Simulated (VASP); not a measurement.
# ZrF (Pm-3m) in VASP: notebook

ZrF is run at these levels: PBE; tasks: single point, relaxation of cell and atoms.

Program: VASP 6.6.1. These are calculated values, not measurements. Logs are shortened: lines on timing, memory, paths and dates and some standing lists are left out, and cuts for length are marked.

## 1. The cell of the first run

Symmetry: Pm-3m, No. 221, cubic system. Conventional cell: a = 3.232 Å, b = 3.232 Å, c = 3.232 Å, α = 90.00°, β = 90.00°, γ = 90.00°. Zr (site symmetry m-3m) has 8 F at 2.80 Å and 6 Zr at 3.23 Å within 3.7 Å. F (site symmetry m-3m) has 8 Zr at 2.80 Å and 6 F at 3.23 Å within 3.7 Å.

The cell was generated, and may not be a known phase.

## 2. Single point, PBE

Input file INCAR:

```
PREC = Accurate
ENCUT = 520
EDIFF = 1E-6
ISMEAR = 0
SIGMA = 0.1
LREAL = F
LASPH = T
NELM = 80
ALGO = Normal
ISIF = 2
LWAVE = F
LCHARG = F
GGA = PE
NBANDS = 16
```

Input file KPOINTS:

```
regular mesh
0
Gamma
  6 6 6
```

Input file POSCAR:

```
ZrF
1.0
    3.2318287900      0.0000000000      0.0000000000
    0.0000000000      3.2318287900      0.0000000000
    0.0000000000      0.0000000000      3.2318287900
Zr F
1 1
Direct
    0.5000000000      0.5000000000      0.5000000000
    0.0000000000      0.0000000000      0.0000000000
```

Potentials or basis: VASP PAW PBE potentials, release 64 (Zr_sv, F).

Run with:

```bash
$ cat potpaw_PBE.64/Zr_sv/POTCAR potpaw_PBE.64/F/POTCAR > POTCAR
$ mpirun -np 1 vasp_std > vasp.out
```

OUTCAR:

```text
PREC = Accurate
   ENCUT = 520
   EDIFF = 1E-6
   ISMEAR = 0
   LREAL = F
   LASPH = T
   NELM = 80
   ISIF = 2
   GGA = PE

 ion  position               nearest neighbor table
   1  0.500  0.500  0.500-   2 2.80   2 2.80   2 2.80   2 2.80   2 2.80   2 2.80   2 2.80   2 2.80

   2  0.000  0.000  0.000-   1 2.80   1 2.80   1 2.80   1 2.80   1 2.80   1 2.80   1 2.80   1 2.80

  LATTYP: Found a simple cubic cell.
 ALAT       =     3.2318287900

  Lattice vectors:

 A1 = (   3.2318287900,   0.0000000000,   0.0000000000)
 A2 = (   0.0000000000,   3.2318287900,   0.0000000000)
 A3 = (   0.0000000000,   0.0000000000,   3.2318287900)

Analysis of symmetry for initial positions (statically):
=====================================================================
 Subroutine PRICEL returns:
 Original cell was already a primitive cell.

 Routine SETGRP: Setting up the symmetry group for a
 simple cubic supercell.

 Subroutine GETGRP returns: Found 48 space group operations
 (whereof 48 operations were pure point group operations)
 out of a pool of 48 trial point group operations.

The static configuration has the point symmetry O_h .

Analysis of symmetry for dynamics (positions and initial velocities):
=====================================================================
 Subroutine PRICEL returns:
 Original cell was already a primitive cell.

 Routine SETGRP: Setting up the symmetry group for a
 simple cubic supercell.

 Subroutine GETGRP returns: Found 48 space group operations
 (whereof 48 operations were pure point group operations)
 out of a pool of 48 trial point group operations.

The dynamic configuration has the point symmetry O_h .

 Subroutine INISYM returns: Found 48 space group operations
 (whereof 48 operations are pure point group operations),
 and found     1 'primitive' translations

----------------------------------------------------------------------------------------

                                     Primitive cell

  volume of cell :      33.7555

  direct lattice vectors                    reciprocal lattice vectors
     3.231828790  0.000000000  0.000000000     0.309422332  0.000000000  0.000000000
     0.000000000  3.231828790  0.000000000     0.000000000  0.309422332  0.000000000
     0.000000000  0.000000000  3.231828790     0.000000000  0.000000000  0.309422332

  length of vectors
     3.231828790  3.231828790  3.231828790     0.309422332  0.309422332  0.309422332

  position of ions in fractional coordinates (direct lattice)
     0.500000000  0.500000000  0.500000000
     0.000000000  0.000000000  0.000000000

  ion indices of the primitive-cell ions
   primitive index   ion index
                 1           1
                 2           2

----------------------------------------------------------------------------------------

 KPOINTS: regular mesh

Automatic generation of k-mesh.
 Grid dimensions read from file:
 generate k-points for:    6    6    6

 Generating k-lattice:

  Cartesian coordinates                     Fractional coordinates (reciprocal lattice)
     0.051570389  0.000000000  0.000000000     0.166666667  0.000000000  0.000000000
     0.000000000  0.051570389  0.000000000     0.000000000  0.166666667  0.000000000
     0.000000000  0.000000000  0.051570389     0.000000000  0.000000000  0.166666667

  Length of vectors
     0.051570389  0.051570389  0.051570389

  Shift w.r.t. Gamma in fractional coordinates (k-lattice)
     0.000000000  0.000000000  0.000000000

 Subroutine IBZKPT returns following result:
 ===========================================

 Found     20 irreducible k-points:

 Following reciprocal coordinates:
            Coordinates               Weight
  0.000000  0.000000  0.000000      1.000000
  0.166667  0.000000  0.000000      6.000000
  0.333333  0.000000  0.000000      6.000000
  0.500000  0.000000  0.000000      3.000000
  0.166667  0.166667  0.000000     12.000000
  0.333333  0.166667  0.000000     24.000000
[... 12 lines left out ...]
  0.500000  0.500000  0.333333      6.000000
[... 51 lines left out ...]
      3     -20.0009      2.00000
      4     -19.6204      2.00000
      5     -17.3297      2.00000
      6       0.3576      2.00000
[... 8 lines left out ...]
     15      16.1758      0.00000
     16      17.4314      0.00000

 k-point     9 :       0.5000    0.3333    0.0000
  band No.  band energies     occupation
      1     -41.8230      2.00000
      2     -20.1493      2.00000
      3     -19.9903      2.00000
      4     -19.6101      2.00000
      5     -17.3396      2.00000
      6       0.2997      2.00000
[... 8 lines left out ...]
     15      13.9916      0.00000
     16      17.4562      0.00000
[... 96 lines left out ...]
 k-point    15 :       0.5000    0.3333    0.1667
  band No.  band energies     occupation
      1     -41.8129      2.00000
      2     -20.1260      2.00000
      3     -19.9760      2.00000
      4     -19.7243      2.00000
      5     -17.3309      2.00000
      6       0.2788      2.00000
[... 8 lines left out ...]
     15      13.9980      0.00000
     16      17.9277      0.00000

 k-point    16 :       0.5000    0.5000    0.1667
  band No.  band energies     occupation
      1     -41.8025      2.00000
      2     -20.0869      2.00000
      3     -20.0869      2.00000
      4     -19.7128      2.00000
      5     -17.3495      2.00000
      6       0.3975      2.00000
[... 8 lines left out ...]
     15      13.6643      0.00000
     16      15.9310      0.00000

 k-point    17 :       0.3333    0.3333    0.3333
  band No.  band energies     occupation
      1     -41.8029      2.00000
      2     -19.9898      2.00000
      3     -19.9567      2.00000
      4     -19.9567      2.00000
      5     -17.3167      2.00000
      6       0.4110      2.00000
[... 8 lines left out ...]
     15      17.1735      0.00000
     16      17.1735      0.00000

 k-point    18 :       0.5000    0.3333    0.3333
  band No.  band energies     occupation
      1     -41.7926      2.00000
      2     -20.0789      2.00000
      3     -19.9517      2.00000
      4     -19.9418      2.00000
      5     -17.3127      2.00000
      6       0.2134      2.00000
[... 8 lines left out ...]
     15      13.9815      0.00000
     16      17.3850      0.00000

 k-point    19 :       0.5000    0.5000    0.3333
  band No.  band energies     occupation
      1     -41.7824      2.00000
      2     -20.0550      2.00000
      3     -20.0550      2.00000
      4     -19.9321      2.00000
      5     -17.3040      2.00000
      6       0.1712      2.00000
[... 8 lines left out ...]
     15      13.8297      0.00000
     16      15.4088      0.00000

 k-point    20 :       0.5000    0.5000    0.5000
  band No.  band energies     occupation
      1     -41.7722      2.00000
      2     -20.0390      2.00000
      3     -20.0390      2.00000
      4     -20.0390      2.00000
      5     -17.2809      2.00000
      6       0.0579      2.00000
[... 8 lines left out ...]
     15      13.8637      0.00000
     16      13.8637      0.00000

------------------------ aborting loop because EDIFF is reached ----------------------------------------

  FORCE on cell =-STRESS in cart. coord.  units (eV):
  Direction    XX          YY          ZZ          XY          YZ          ZX
  --------------------------------------------------------------------------------------
  -------------------------------------------------------------------------------------
  Total       -1.6540182     -1.6540182     -1.6540182     -0.0000000      0.0000000     -0.0000000
  in kB      -78.5065376    -78.5065376    -78.5065376     -0.0000000      0.0000000     -0.0000000
  external PRESSURE =     -78.5065376 kB  Pullay stress =       0.0000000 kB

 VOLUME and BASIS-vectors are now :
 -----------------------------------------------------------------------------
  energy-cutoff  :      520.00
  volume of cell :       33.76
      direct lattice vectors                 reciprocal lattice vectors
     3.231828790  0.000000000  0.000000000     0.309422332  0.000000000  0.000000000
     0.000000000  3.231828790  0.000000000     0.000000000  0.309422332  0.000000000
     0.000000000  0.000000000  3.231828790     0.000000000  0.000000000  0.309422332

 POSITION                                       TOTAL-FORCE (eV/Angst)
 -----------------------------------------------------------------------------------
      1.61591      1.61591      1.61591         0.000000      0.000000      0.000000
      0.00000      0.00000      0.00000         0.000000      0.000000      0.000000
 -----------------------------------------------------------------------------------
    total drift:                                0.000000     -0.000000     -0.000000

  FREE ENERGIE OF THE ION-ELECTRON SYSTEM (eV)
  ---------------------------------------------------
  free  energy   TOTEN  =       -12.2164122301 eV

  energy  without entropy=      -12.2022902787  energy(sigma->0) =      -12.20935125
```

Run time: 6.6 s. Hardware: 1 thread of Intel Xeon 8481C, shared host; peak memory 0.14 GiB.

Results:

| Quantity | Value |
| --- | --- |
| Free energy | -12.2164 eV |
| Pressure | -7.9 GPa |
| Band gap on the k mesh | zero (an odd number of electrons rules out a gap without spin polarisation) |

Levels at points of the mesh, in eV from the Fermi level:
| k point | band 6 | band 7 | band 8 | band 9 | band 10 | band 11 | band 12 | band 13 | band 14 | band 15 |
| --- | --- | --- | --- | --- | --- | --- | --- | --- | --- | --- |
| (0.00, 0.00, 0.00) | -6.31 | -6.31 | -6.31 | -2.64 | -1.75 | -1.75 | 3.30 | 3.30 | 3.30 | 12.78 |
| (0.50, 0.00, 0.00) | -7.94 | -6.45 | -6.45 | -1.11 | 0.16 | 2.28 | 2.28 | 2.55 | 3.54 | 6.51 |
| (0.50, 0.50, 0.00) | -7.11 | -7.11 | -6.17 | -1.12 | -0.85 | 1.68 | 1.68 | 4.62 | 5.89 | 5.89 |
| (0.50, 0.50, 0.50) | -7.57 | -7.57 | -7.57 | 1.11 | 1.11 | 1.11 | 4.75 | 4.75 | 6.24 | 6.24 |

Caveat: the cell stands under tension; an odd number of electrons without spin polarisation forces a metal; a magnetic or distorted state may lie lower.

## 3. Single point, PBE

This run uses another cell than the first one, of 15.18 Å³/atom.

Input file INCAR:

```
ALGO     = Normal         # electronic algorithm
EDIFF    = 1E-6           # SCF threshold, eV
ENCUT    = 520            # plane-wave cutoff, eV
GGA      = PE             # functional
ISIF     = 2              # what is computed and relaxed
ISMEAR   = 0              # smearing method
LASPH    = True           # aspherical terms in the spheres
LCHARG   = False          # write CHGCAR
LREAL    = False          # projectors in reciprocal space
LWAVE    = False          # write WAVECAR
NBANDS   = 16             # bands
NELM     = 100            # most SCF steps
PREC     = Accurate       # precision mode
SIGMA    = 0.1            # smearing width, eV
```

Input file KPOINTS:

```
k-points
0
Gamma
  6 6 6
```

Input file POSCAR:

```
ZrF
1.0
    3.1194490214      0.0000000000      0.0000000000
    0.0000000000      3.1194490214      0.0000000000
    0.0000000000      0.0000000000      3.1194490214
Zr F
1 1
Direct
    0.5000000000      0.5000000000      0.5000000000
    0.0000000000      0.0000000000      0.0000000000
```

Potentials or basis: VASP PAW PBE potentials, release 64 (Zr_sv, F).

Run with:

```bash
$ cat potpaw_PBE.64/Zr_sv/POTCAR potpaw_PBE.64/F/POTCAR > POTCAR
$ mpirun -np 1 vasp_std > vasp.out
```

Run time: 4.8 s. Hardware: 1 thread of Intel Xeon 8481C, shared host; peak memory 0.14 GiB.

Results (log left out):

```yaml
Free_energy: -12.3091 eV
Pressure: -0.5 GPa
Band_gap_on_the_k_mesh: zero (an odd number of electrons rules out a gap without spin polarisation)
```

Levels at points of the mesh, in eV from the Fermi level:
```tsv
k point	band 8	band 9	band 10	band 11	band 12	band 13
(0.00, 0.00, 0.00)	-7.03	-2.58	-2.17	-2.17	3.62	3.62
(0.50, 0.00, 0.00)	-7.21	-1.40	0.23	2.45	2.45	2.97
(0.50, 0.50, 0.00)	-6.89	-1.33	-1.12	1.70	1.70	5.22
(0.50, 0.50, 0.50)	-8.53	1.15	1.15	1.15	5.38	5.38
```

Caveat: an odd number of electrons without spin polarisation forces a metal; a magnetic or distorted state may lie lower.

## 4. Single point, PBE, collinear spin

This run uses another cell than the first one, of 15.18 Å³/atom.

Input file INCAR:

```
PREC = Accurate
ENCUT = 520
EDIFF = 1E-6
ISMEAR = 0
SIGMA = 0.1
LREAL = False
LASPH = True
NELM = 150
ALGO = Normal
ISIF = 2
LWAVE = False
LCHARG = False
ISPIN = 2
MAGMOM = 1 0
LORBIT = 11
LMAXMIX = 4
GGA = PE
NBANDS = 20
```

Input file KPOINTS:

```
regular mesh
0
Gamma
  6 6 6
```

POSCAR is that of step 3.

Run with:

```bash
$ cat potpaw_PBE.64/Zr_sv/POTCAR potpaw_PBE.64/F/POTCAR > POTCAR
$ mpirun -np 1 vasp_std > vasp.out
```

Run time: 14 s. Hardware: 1 thread of Intel Xeon 8481C, shared host; peak memory 0.15 GiB.

It converged, with:

```yaml
Free_energy: -12.3091 eV
Pressure: -0.5 GPa
Net_moment: 0.00 μB per cell
Valence_electrons_inside_the_program's_atomic_spheres: Zr 9.89; F 6.02
```

Levels at points of the mesh, in eV from the Fermi level:
Spin up:
```csv
k point,band 7,band 8,band 9,band 10,band 11,band 12,band 13,band 14
"(0.00, 0.00, 0.00)",-7.03,-7.03,-2.58,-2.17,-2.17,3.62,3.62,3.62
"(0.50, 0.00, 0.00)",-7.21,-7.21,-1.40,0.23,2.45,2.45,2.97,3.92
"(0.50, 0.50, 0.00)",-7.91,-6.89,-1.33,-1.12,1.70,1.70,5.22,6.52
"(0.50, 0.50, 0.50)",-8.53,-8.53,1.15,1.15,1.15,5.38,5.38,6.84
```
Spin down:
```tsv
k point	band 6	band 7	band 8	band 9	band 10	band 11	band 12	band 13	band 14	band 15
(0.00, 0.00, 0.00)	-7.03	-7.03	-7.03	-2.58	-2.17	-2.17	3.62	3.62	3.62	13.71
(0.50, 0.00, 0.00)	-8.85	-7.21	-7.21	-1.40	0.23	2.45	2.45	2.97	3.92	7.44
(0.50, 0.50, 0.00)	-7.91	-7.91	-6.89	-1.33	-1.12	1.70	1.70	5.22	6.52	6.52
(0.50, 0.50, 0.50)	-8.53	-8.53	-8.53	1.15	1.15	1.15	5.38	5.38	6.84	6.84
```

## 5. Single point, PBE

This run uses another cell than the first one, of 15.25 Å³/atom.

Input file INCAR:

```
SYSTEM = ZrF
PREC = Accurate
ENCUT = 520
EDIFF = 1E-6
ISMEAR = 0
SIGMA = 0.1
LREAL = .FALSE.
LASPH = .TRUE.
NELM = 60
ALGO = Normal
ISIF = 2
LWAVE = .FALSE.
LCHARG = .FALSE.
GGA = PE
NBANDS = 16
```

Input file KPOINTS:

```
regular mesh
0
G
  18 18 18
  0 0 0
```

Input file POSCAR:

```
ZrF
1.0
    3.1243881374      0.0000000000      0.0000000000
    0.0000000000      3.1243881374      0.0000000000
    0.0000000000      0.0000000000      3.1243881374
Zr F
1 1
Direct
    0.5000000000      0.5000000000      0.5000000000
    0.0000000000      0.0000000000      0.0000000000
```

Run with:

```bash
$ cat potpaw_PBE.64/Zr_sv/POTCAR potpaw_PBE.64/F/POTCAR > POTCAR
$ mpirun -np 1 vasp_std > vasp.out
```

It took 53 s on 1 thread of Intel Xeon 8481C, shared host; peak memory 0.22 GiB.

It converged, with:

```
Free energy            : -12.2846 eV
Pressure               : -0.1 GPa
Band gap on the k mesh : zero (an odd number of electrons rules out a gap without spin polarisation)
```

Levels at points of the mesh, in eV from the Fermi level:
```
           k point  band 8  band 9  band 10  band 11  band 12  band 13
(0.00, 0.00, 0.00)   -7.02   -2.71    -2.30    -2.30     3.44     3.44
(0.50, 0.00, 0.00)   -7.21   -1.54     0.11     2.29     2.29     2.82
(0.50, 0.50, 0.00)   -6.88   -1.47    -1.25     1.54     1.54     5.01
(0.50, 0.50, 0.50)   -8.53    1.02     1.02     1.02     5.17     5.17
```

Caveat: an odd number of electrons without spin polarisation forces a metal; a magnetic or distorted state may lie lower.

## 6. Relaxation of cell and atoms, PBE

Input file INCAR:

```
SYSTEM = ZrF
ALGO = Normal
EDIFF = 1E-6
EDIFFG = -0.04
ENCUT = 600
GGA = PE
IBRION = 2
ISIF = 3
ISMEAR = 0
LASPH = .True.
LCHARG = .False.
LREAL = .False.
LWAVE = .False.
NELM = 60
NSW = 90
PREC = Accurate
SIGMA = 0.1
```

Input file KPOINTS:

```
k-points
0
Gamma
  6 6 6
  0 0 0
```

Input file POSCAR:

```
ZrF
1.0
    3.2318287900      0.0000000000      0.0000000000
    0.0000000000      3.2318287900      0.0000000000
    0.0000000000      0.0000000000      3.2318287900
Zr F
1 1
Direct
    0.5000000000      0.5000000000      0.5000000000
    0.0000000000      0.0000000000      0.0000000000
```

Potentials or basis: VASP PAW PBE potentials, release 64 (Zr_sv, F).

Run with:

```bash
$ cat potpaw_PBE.64/Zr_sv/POTCAR potpaw_PBE.64/F/POTCAR > POTCAR
$ mpirun -np 1 vasp_std > vasp.out
```

Wall time 15 s (1 thread of Intel Xeon 8481C, shared host); peak memory 0.16 GiB.

The run converged. Its results:

* Free energy: -12.3174 eV
* Relaxed volume: 15.08 Å³/atom
* Relaxed cell: a = 3.112 Å, b = 3.112 Å, c = 3.112 Å, α = 90.00°, β = 90.00°, γ = 90.00°
* Space group after relaxing (to 0.1 Å): Pm-3m (No. 221)
* Energy gained by relaxing: 49.7 meV/atom
* Ionic steps: 3
* Pressure after relaxing: 0.1 GPa
* Band gap on the k mesh: zero (an odd number of electrons rules out a gap without spin polarisation)

The path:
| step | energy change (eV) | largest force (eV/Å) | pressure (GPa) | volume (Å³) |
| --- | --- | --- | --- | --- |
| 1 | 0.0000 | 0.0000 | -7.87 | 33.76 |
| 2 | -0.0985 | 0.0000 | 0.94 | 29.86 |
| 3 | -0.0994 | 0.0000 | 0.07 | 30.15 |

Final structure:
```
Zr F
1.0
     3.11246    0.00000    0.00000
     0.00000    3.11246    0.00000
     0.00000    0.00000    3.11246
Zr F
1 1
Direct
  0.50000 0.50000 0.50000
  0.00000 0.00000 0.00000
```

Levels at points of the mesh, in eV from the Fermi level:
```csv
k point,band 7,band 8,band 9,band 10,band 11,band 12,band 13
"(0.00, 0.00, 0.00)",-7.08,-7.08,-2.58,-2.20,-2.20,3.64,3.64
"(0.50, 0.00, 0.00)",-7.27,-7.27,-1.42,0.24,2.46,2.46,3.00
"(0.50, 0.50, 0.00)",-7.97,-6.94,-1.35,-1.14,1.70,1.70,5.26
"(0.50, 0.50, 0.50)",-8.59,-8.59,1.15,1.15,1.15,5.42,5.42
```

Caveat: an odd number of electrons without spin polarisation forces a metal; a magnetic or distorted state may lie lower.

## 7. Summary

```csv
task,spin,cell,k mesh,cutoff (eV),gap on the mesh (eV),pressure (GPa)
single point,off,"a = 3.232 Å, 2 atoms",6 × 6 × 6,520,none,-7.9
single point,off,"a = 3.119 Å, 2 atoms",6 × 6 × 6,520,none,-0.5
single point,collinear,"a = 3.119 Å, 2 atoms",6 × 6 × 6,520,none,-0.5
single point,off,"a = 3.124 Å, 2 atoms",18 × 18 × 18,520,none,-0.1
relaxation of cell and atoms,off,"relaxed from a = 3.232 Å, 2 atoms",6 × 6 × 6,600,none,0.1
```

Alike in all rows: level PBE; potentials or basis VASP PAW PBE potentials, release 64 (Zr_sv, F); smearing gaussian 0.1 eV.

Caveats: an odd number of electrons without spin polarisation forces a metal (at least some runs); a magnetic or distorted state may lie lower (at least some runs); the cell stands under tension (at least some runs).

Total energies depend on the potentials used, so only differences within one code and one set of settings carry meaning.
